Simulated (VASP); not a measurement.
# ZnO in VASP: notebook

The runs below take ZnO through single point, with LDA.

All numbers are computed with VASP 6.6.1; they aren't measurements. Logs are shortened: lines on timing, memory, paths and dates and some standing lists are left out, and cuts for length are marked.

### Step 1. The cell of the first run

The typed cell holds 4 atoms: a = 3.249 Å, b = 3.263 Å, c = 5.204 Å, α = 90.21°, β = 90.57°, γ = 120.43°.

### Step 2. Single point, LDA (equal xy, yz and zx shear strains of -1 %)

Input file INCAR:

```
PREC     = Accurate       # precision mode
ENCUT    = 600            # plane-wave cutoff, eV
EDIFF    = 1E-6           # SCF threshold, eV
ISMEAR   = -1             # smearing method
SIGMA    = 0.02           # smearing width, eV
LREAL    = F              # projectors in reciprocal space
LASPH    = T              # aspherical terms in the spheres
NELM     = 120            # most SCF steps
ALGO     = Normal         # electronic algorithm
ISIF     = 2              # what is computed and relaxed
LWAVE    = F              # write WAVECAR
LCHARG   = F              # write CHGCAR
NBANDS   = 26             # bands
GGA_COMPAT= F
```

Input file KPOINTS:

```
regular mesh
0
Gamma
  11 11 6
```

Input file POSCAR:

```
ZnO
1.0
    3.2493987239     -0.0162469936     -0.0162469936
   -1.6387696711      2.8221853387     -0.0059468124
   -0.0260190000     -0.0260190000      5.2038000000
Zn O
2 2
Direct
    0.3333333333      0.6666666667      0.0000000000
    0.6666666667      0.3333333333      0.5000000000
    0.3333333333      0.6666666667      0.3821000000
    0.6666666667      0.3333333333      0.8821000000
```

Potentials or basis: VASP PAW LDA potentials, release 64 (Zn, O).

On the command line:

```console
$ cat potpaw_LDA.64/Zn/POTCAR potpaw_LDA.64/O/POTCAR > POTCAR
$ mpirun -np 1 vasp_std > vasp.out
```

OUTCAR:

```text
PREC = Accurate
   ENCUT = 600
   EDIFF = 1E-6
   ISMEAR = -1
   LREAL = F
   LASPH = T
   NELM = 120
   ISIF = 2

 ion  position               nearest neighbor table
   1  0.333  0.667  0.000-   4 1.96   4 1.98   4 1.98   3 1.99
   2  0.667  0.333  0.500-   3 1.97   3 1.97   3 1.98   4 1.99
   3  0.333  0.667  0.382-   2 1.97   2 1.97   2 1.98   1 1.99
   4  0.667  0.333  0.882-   1 1.96   1 1.98   1 1.98   2 1.99

  LATTYP: Found a triclinic cell.
 ALAT       =     3.2354147350
 B/A-ratio  =     1.0043472705
 C/A-ratio  =     1.6084275185
 COS(alpha) =     0.0099745013
 COS(beta)  =     0.0136846555
 COS(gamma) =     0.4934979113

  Lattice vectors:

 A1 = (   1.6106290528,   2.8059383451,  -0.0221938060)
 A2 = (   3.2493987239,  -0.0162469936,  -0.0162469936)
 A3 = (   0.0260190000,   0.0260190000,  -5.2038000000)

Analysis of symmetry for initial positions (statically):
=====================================================================
 Subroutine PRICEL returns:
 Original cell was already a primitive cell.

 Routine SETGRP: Setting up the symmetry group for a
 triclinic supercell.

 Subroutine GETGRP returns: Found  1 space group operations
 (whereof  1 operations were pure point group operations)
 out of a pool of  2 trial point group operations.

The static configuration has the point symmetry C_1 .

Analysis of symmetry for dynamics (positions and initial velocities):
=====================================================================
 Subroutine PRICEL returns:
 Original cell was already a primitive cell.

 Routine SETGRP: Setting up the symmetry group for a
 triclinic supercell.

 Subroutine GETGRP returns: Found  1 space group operations
 (whereof  1 operations were pure point group operations)
 out of a pool of  2 trial point group operations.

The dynamic configuration has the point symmetry C_1 .

 Subroutine INISYM returns: Found  1 space group operations
 (whereof  1 operations are pure point group operations),
 and found     1 'primitive' translations

----------------------------------------------------------------------------------------

                                     Primitive cell

  volume of cell :      47.5800

  direct lattice vectors                    reciprocal lattice vectors
     3.249398724 -0.016246994 -0.016246994     0.308657614  0.179234594  0.002439461
    -1.638769671  2.822185339 -0.005946812     0.001785809  0.355376076  0.001785809
    -0.026019000 -0.026019000  5.203800000     0.000965713  0.000965713  0.192176920

  length of vectors
     3.249479958  3.263484562  5.203930093     0.356932085  0.355385049  0.192181772

  position of ions in fractional coordinates (direct lattice)
     0.333333333  0.666666667  1.000000000
     0.666666667  0.333333333  0.500000000
     0.333333333  0.666666667  0.382100000
     0.666666667  0.333333333  0.882100000

  ion indices of the primitive-cell ions
   primitive index   ion index
                 1           1
                 2           2
                 3           3
                 4           4

----------------------------------------------------------------------------------------

 KPOINTS: regular mesh

Automatic generation of k-mesh.
 Grid dimensions read from file:
 generate k-points for:   11   11    6

 Generating k-lattice:

  Cartesian coordinates                     Fractional coordinates (reciprocal lattice)
     0.028059783  0.016294054  0.000221769     0.090909091  0.000000000  0.000000000
     0.000162346  0.032306916  0.000162346    -0.000000000  0.090909091 -0.000000000
     0.000160952  0.000160952  0.032029487     0.000000000  0.000000000  0.166666667

  Length of vectors
     0.032448371  0.032307732  0.032030295

  Shift w.r.t. Gamma in fractional coordinates (k-lattice)
     0.000000000  0.000000000  0.000000000

 Subroutine IBZKPT returns following result:
 ===========================================

 Found    364 irreducible k-points:

 Following reciprocal coordinates:
            Coordinates               Weight
  0.000000  0.000000  0.000000      1.000000
  0.090909  0.000000 -0.000000      2.000000
  0.181818  0.000000  0.000000      2.000000
  0.272727  0.000000  0.000000      2.000000
  0.363636  0.000000  0.000000      2.000000
  0.454545  0.000000  0.000000      2.000000
[... 16 lines left out ...]
  0.454545  0.181818  0.000000      2.000000
 -0.454545  0.181818  0.000000      2.000000
 [... further k-points ...]
   k-points           NKPTS =    364   k-points in BZ     NKDIM =    364   number of bands    NBANDS=     26
   number of dos      NEDOS =    301   number of ions     NIONS =      4
   total plane-waves  NPLWV =  32928
   dimension x,y,z NGX =    28 NGY =   28 NGZ =   42
   dimension x,y,z NGXF=    56 NGYF=   56 NGZF=   84
   ions per type =               2   2
   NGX,Y,Z   is equivalent  to a cutoff of  14.33, 14.26, 13.42 a.u.
   NGXF,Y,Z  is equivalent  to a cutoff of  28.65, 28.53, 26.83 a.u.
 SYSTEM =  unknown system
   PREC   = accura    normal or accurate (medium, high low for compatibility)
   ISTART =      0    job   : 0-new  1-cont  2-samecut
   ICHARG =      2    charge: 1-file 2-atom 10-const
   ISPIN  =      1    spin polarized calculation?
   LNONCOLLINEAR =      F non collinear calculations
   LSORBIT =      F    spin-orbit coupling
   LASPH  =      T    aspherical Exc in radial PAW
   ENCUT  =  600.0 eV  44.10 Ry    6.64 a.u.   6.49  6.52 10.39*2*pi/ulx,y,z
   NELM   =    120;   NELMIN=  2; NELMDL= -5     # of ELM steps
   EDIFF  = 0.1E-05   stopping-criterion for ELM
   LREAL  =      F    real-space projection
   EDIFFG = 0.1E-04   stopping-criterion for IOM
   NSW    =      0    number of steps for IOM
   IBRION =     -1    ionic relax: 0-MD 1-quasi-New 2-CG
   NFREE  =      0    steps in history (QN), initial steepest desc. (CG)
   ISIF   =      2    stress and relaxation
   ISYM   =      2    0-nonsym 1-usesym 2-fastsym
   POTIM  = 0.5000    time-step for ionic-motion
   TEBEG  =    0.0;   TEEND  =   0.0 temperature during run
   PSTRESS=    0.0 pullay stress
   NELECT =      36.0000    total number of electrons
   NUPDOWN=      -1.0000    fix difference up-down
   EMIN   =  10.00;   EMAX   =-10.00  energy-range for DOS
   EFERMI =   0.00;   METHOD = LEGACY
   ISMEAR =    -1;   SIGMA  =   0.02  broadening in eV -4-tet -1-fermi 0-gaus
   EFERMI_NEDOS =   21; number of points for ismear=-14 and -15
   IALGO  =     38    algorithm
   IMIX   =      4    mixing-type and parameters
     AMIX     =   0.40;   BMIX     =  1.00
     AMIX_MAG =   1.60;   BMIX_MAG =  1.00
  volume/ion in A,a.u.               =      11.90        80.27
  Fermi-wavevector in a.u.,A,eV,Ry     =   1.491766  2.819030 30.277955  2.225367
  Thomas-Fermi vector in A             =   2.604380
   LORBIT       =      0    0 simple, 1 ext, 2 COOP (PROOUT), +10 PAW based schemes
   GGA     = CA    functional components
   LHFCALC =     F    Hartree Fock is set to
   AEXX    =    0.0000 exact exchange contribution
   IVDW    =     0    specifies the selected vdW correction
   LEPSILON=     F    determine dielectric tensor
   LRPA    =     F    only Hartree local field effects (RPA)
 non-spin polarized calculation
  energy-cutoff  :      600.00
  volume of cell :       47.58
 maximum number of plane-waves:      1613
 NGX is ok and might be reduce to    28
   NGX = 13   NGY = 13   NGZ = 21

 number of electron      36.0000006 magnetization

 Free energy of the ion-electron system (eV)
  ---------------------------------------------------
  ext. energy  EPLUGINS =         0.00000000
  ---------------------------------------------------
  free energy    TOTEN  =       -21.12405245 eV

  energy without entropy =      -21.12405245  energy(sigma->0) =      -21.12405245

 E-fermi :   1.2484     XC(G=0): -11.4654

 val. band max:        0.8991644258   @ k =   0.0000   0.0000   0.0000
 cond. band min:       1.6235781126   @ k =   0.0000   0.0000   0.0000
 fundamental gap:      0.7244136869
 Fermi energy:         1.2484412506

 k-point     1 :       0.0000    0.0000    0.0000
  band No.  band energies     occupation
      1     -16.9248      2.00000
      2     -16.1494      2.00000
      3      -4.9075      2.00000
      4      -4.9032      2.00000
      5      -4.8191      2.00000
      6      -4.7998      2.00000
[... 18 lines left out ...]
     25      14.7723      0.00000
     26      14.8873      0.00000

 k-point     2 :       0.0909    0.0000   -0.0000
  band No.  band energies     occupation
      1     -16.8761      2.00000
      2     -16.1278      2.00000
      3      -4.9554      2.00000
      4      -4.8788      2.00000
      5      -4.7888      2.00000
      6      -4.7505      2.00000
[... 18 lines left out ...]
     25      14.8340      0.00000
     26      14.9180      0.00000

 k-point     3 :       0.1818    0.0000    0.0000
  band No.  band energies     occupation
      1     -16.7407      2.00000
      2     -16.0719      2.00000
      3      -5.0742      2.00000
      4      -4.8064      2.00000
      5      -4.7765      2.00000
      6      -4.6978      2.00000
[... 18 lines left out ...]
     25      14.6738      0.00000
     26      14.9338      0.00000

 k-point     4 :       0.2727    0.0000    0.0000
  band No.  band energies     occupation
      1     -16.5496      2.00000
      2     -16.0059      2.00000
      3      -5.1800      2.00000
      4      -4.8145      2.00000
      5      -4.7231      2.00000
      6      -4.5761      2.00000
[... 18 lines left out ...]
     25      14.0073      0.00000
     26      14.7581      0.00000
[... 496 lines left out ...]
      1     -16.1446      2.00000
      2     -15.9603      2.00000
      3      -4.9982      2.00000
      4      -4.7062      2.00000
      5      -4.5873      2.00000
      6      -4.4023      2.00000
[... 18 lines left out ...]
     25      13.0140      0.00000
     26      14.3447      0.00000

 k-point    23 :       0.4545    0.1818    0.0000
  band No.  band energies     occupation
      1     -16.1467      2.00000
      2     -15.9604      2.00000
      3      -4.9994      2.00000
      4      -4.6968      2.00000
      5      -4.5950      2.00000
      6      -4.4022      2.00000
[... 18 lines left out ...]
     25      13.0613      0.00000
     26      14.3151      0.00000

 k-point    24 :      -0.4545    0.1818    0.0000
  band No.  band energies     occupation
      1     -16.2793      2.00000
      2     -15.9532      2.00000
      3      -5.0217      2.00000
      4      -4.8601      2.00000
      5      -4.6049      2.00000
      6      -4.4717      2.00000
[... 18 lines left out ...]
     25      12.5502      0.00000
     26      15.1587      0.00000

 [... further k-points ...]

------------------------ aborting loop because EDIFF is reached ----------------------------------------

  FORCE on cell =-STRESS in cart. coord.  units (eV):
  Direction    XX          YY          ZZ          XY          YZ          ZX
  --------------------------------------------------------------------------------------
  -------------------------------------------------------------------------------------
  Total       -1.9090494     -1.9115033     -1.7336884      0.2649460      0.1676088      0.1677094
  in kB      -64.2840437    -64.3666762    -58.3790551      8.9216120      5.6439460      5.6473328
  external PRESSURE =     -62.3432583 kB  Pullay stress =       0.0000000 kB

 VOLUME and BASIS-vectors are now :
 -----------------------------------------------------------------------------
  energy-cutoff  :      600.00
  volume of cell :       47.58
      direct lattice vectors                 reciprocal lattice vectors
     3.249398724 -0.016246994 -0.016246994     0.308657614  0.179234594  0.002439461
    -1.638769671  2.822185339 -0.005946812     0.001785809  0.355376076  0.001785809
    -0.026019000 -0.026019000  5.203800000     0.000965713  0.000965713  0.192176920

 POSITION                                       TOTAL-FORCE (eV/Angst)
 -----------------------------------------------------------------------------------
     -0.00938      1.87604     -0.00938         0.105548      0.041342      0.043057
      1.60700      0.91689      2.58909        -0.024970      0.039112      0.040863
     -0.01932      1.86610      1.97899         0.034907     -0.039131     -0.040407
      1.59706      0.90695      4.57746        -0.115485     -0.041323     -0.043512
 -----------------------------------------------------------------------------------
    total drift:                               -0.000044     -0.000039     -0.000011

  FREE ENERGIE OF THE ION-ELECTRON SYSTEM (eV)
  ---------------------------------------------------
  free  energy   TOTEN  =       -21.1240524498 eV

  energy  without entropy=      -21.1240524497  energy(sigma->0) =      -21.12405245
```

It took 15 min on 1 thread of Intel Xeon 8259CL, shared host; peak memory 0.51 GiB.

Results:

```
Free energy            : -21.1241 eV
Pressure               : -6.2 GPa
Largest force          : 0.130 eV/Å
Band gap on the k mesh : 0.72 eV
```

Forces in eV/Å, atoms in the order of the input:
```
Zn   0.106  0.041  0.043
Zn  -0.025  0.039  0.041
O    0.035 -0.039 -0.040
O   -0.115 -0.041 -0.044
```

Stress tensor (GPa, compression positive):
```
-6.43  0.89  0.56
 0.89 -6.44  0.56
 0.56  0.56 -5.84
```

Caveat: the cell differs from its parent crystal (equal xy, yz and zx shear strains of -1 %); the cell stands under tension.

### Step 3. Single point, LDA (equal xy, yz and zx shear strains of +1 %)

Input file INCAR:

```
ALGO = Normal ; EDIFF = 1E-6
ENCUT = 600 ; GGA_COMPAT = F
ISIF = 2 ; ISMEAR = -1
LASPH = T ; LCHARG = F
LREAL = F ; LWAVE = F
NBANDS = 26 ; NELM = 120
PREC = Accurate ; SIGMA = 0.02
```

Input file KPOINTS:

```
k-points
0
Gamma
  11 11 6
```

Input file POSCAR:

```
ZnO
1.0
    3.2493987239      0.0162469936      0.0162469936
   -1.6106290527      2.8059383451      0.0059468124
    0.0260190000      0.0260190000      5.2038000000
Zn O
2 2
Direct
    0.3333333333      0.6666666667      0.0000000000
    0.6666666667      0.3333333333      0.5000000000
    0.3333333333      0.6666666667      0.3821000000
    0.6666666667      0.3333333333      0.8821000000
```

Potentials or basis: VASP PAW LDA potentials, release 64 (Zn, O).

On the command line:

```console
$ cat potpaw_LDA.64/Zn/POTCAR potpaw_LDA.64/O/POTCAR > POTCAR
$ mpirun -np 1 vasp_std > vasp.out
```

Run time: 14 min. Hardware: 1 thread of Intel Xeon 8259CL, shared host; peak memory 0.51 GiB.

The run converged. Its results:

```yaml
Free_energy: -21.1241 eV
Pressure: -6.2 GPa
Largest_force: 0.122 eV/Å
Band_gap_on_the_k_mesh: 0.73 eV
```

Forces on the atoms (eV/Å):
```
Zn  -0.099 -0.036  0.043
Zn   0.025 -0.038  0.041
O   -0.034  0.038 -0.040
O    0.108  0.036 -0.044
```

Stress tensor (GPa, compression positive):
```
-6.43 -0.89 -0.56
-0.89 -6.44 -0.56
-0.56 -0.56 -5.84
```

Levels at points of the mesh, in eV from the valence-band top:
```
           k point  band 14  band 15  band 16  band 17  band 18  band 19  band 20  band 21  band 22  band 23
(0.00, 0.00, 0.00)    -0.82    -0.80    -0.11    -0.02     0.00     0.73     5.05     8.10    12.54    12.70
(0.00, 0.00, 0.50)    -2.28    -0.43    -0.42    -0.40    -0.39     3.38     3.38     9.89     9.89    12.78
```

Caveat: the cell differs from its parent crystal (equal xy, yz and zx shear strains of +1 %); the cell stands under tension.

### Step 4. Single point, LDA (11.18 Å³/atom)

This run uses another cell than the first one, of 11.18 Å³/atom.

Input file INCAR:

```
ALGO = Normal
EDIFF = 1E-6
ENCUT = 520
ISIF = 2
ISMEAR = -1
LASPH = T
LCHARG = F
LREAL = F
LWAVE = F
NBANDS = 26
NELM = 100
PREC = Accurate
SIGMA = 0.02
```

KPOINTS is that of step 3.

Input file POSCAR:

```
ZnO
1.0
    3.1830658516      0.0000000000      0.0000000000
   -1.5915329258      2.7566158894      0.0000000000
    0.0000000000      0.0000000000      5.0975701925
Zn O
2 2
Direct
    0.3333333333      0.6666666667      0.0000000000
    0.6666666667      0.3333333333      0.5000000000
    0.3333333333      0.6666666667      0.3821000000
    0.6666666667      0.3333333333      0.8821000000
```

On the command line:

```console
$ cat potpaw_LDA.64/Zn/POTCAR potpaw_LDA.64/O/POTCAR > POTCAR
$ mpirun -np 1 vasp_std > vasp.out
```

Run time: 36 s. Hardware: 1 thread of AMD EPYC 9R45 (Zen 5), shared host; peak memory 0.15 GiB.

Results (log left out):

```
Free energy            : -21.1459 eV
Pressure               : 3.4 GPa
Largest force          : 0.044 eV/Å
Band gap on the k mesh : 0.84 eV
```

Forces in eV/Å, atoms in the order of the input:
```
Zn   0.000  0.000  0.044
Zn   0.000  0.000  0.044
O    0.000  0.000 -0.044
O    0.000  0.000 -0.044
```

Stress tensor (GPa, compression positive):
```
3.30 0.00 0.00
0.00 3.30 0.00
0.00 0.00 3.62
```

Levels at points of the mesh, in eV from the valence-band top:
| k point | band 16 | band 17 | band 18 | band 19 | band 20 | band 21 |
| --- | --- | --- | --- | --- | --- | --- |
| (0.00, 0.00, 0.00) | -0.12 | 0.00 | 0.00 | 0.84 | 5.30 | 8.32 |
| (0.00, 0.00, 0.50) | -0.43 | -0.43 | -0.43 | 3.54 | 3.54 | 10.15 |

Caveat: the cell stands under pressure.

### Step 5. Summary

| cell | cutoff (eV) | gap on the mesh (eV) | pressure (GPa) | largest force (eV/Å) |
| --- | --- | --- | --- | --- |
| a = 3.249, b = 3.263, c = 5.204 Å, angles 90.2, 90.6, 120.4°, 4 atoms | 600 | 0.72 | -6.2 | 0.13 |
| a = 3.249, b = 3.235, c = 5.204 Å, angles 89.8, 89.4, 119.6°, 4 atoms | 600 | 0.73 | -6.2 | 0.12 |
| a = 3.183, b = 3.183, c = 5.098 Å, angles 90.0, 90.0, 120.0°, 4 atoms | 520 | 0.84 | 3.4 | 0.04 |

Alike in all rows: task single point; level LDA; potentials or basis VASP PAW LDA potentials, release 64 (Zn, O); no spin polarisation; k mesh 11 × 11 × 6; smearing fermi-dirac 0.02 eV.

Caveats: the cell stands under tension (at least some runs); the cell stands under pressure (at least some runs).

Total energies depend on the potentials used, so only differences within one code and one set of settings carry meaning.
